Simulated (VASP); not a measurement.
Be16CO, 18 atoms in the cell. The cell holds a slab with vacuum, 18 atoms: a = 4.525 Å, b = 4.525 Å, c = 23.476 Å, α = 90.00°, β = 90.00°, γ = 120.00°. 

| Item | Value |
| --- | --- |
| Program | VASP 6.6.1 |
| Task | single point |
| Functional | PBE |
| Potentials or basis | VASP PAW PBE potentials, release 64 (Be, C_h, O_h) |
| Cutoff | 1000 eV |
| k mesh | 6 × 6 × 1 |
| Occupations | gaussian, width 0.1 eV |
| Spin | no spin polarisation |
| Dipole correction | yes |
| Further INCAR settings | LREAL = Auto; ALGO = Normal; EDIFF = 1e-06; NBANDS = 36; NELMDL = -8 |

Potentials or basis: VASP PAW PBE potentials, release 64 (Be, C_h, O_h).

The run is started by

```console
$ cat potpaw_PBE.64/Be/POTCAR potpaw_PBE.64/C_h/POTCAR potpaw_PBE.64/O_h/POTCAR > POTCAR
$ mpirun -np 1 vasp_std > vasp.out
```

Hardware: 1 thread of Intel(R) Xeon(R) 6975P-C (Granite Rapids), on a shared host.

How long does it take, and how much memory?

It took 19 min on 1 thread of Intel(R) Xeon(R) 6975P-C (Granite Rapids), with other jobs on the host, peak memory 1.2 GiB. Counts: scf iterations 28, k points 13.
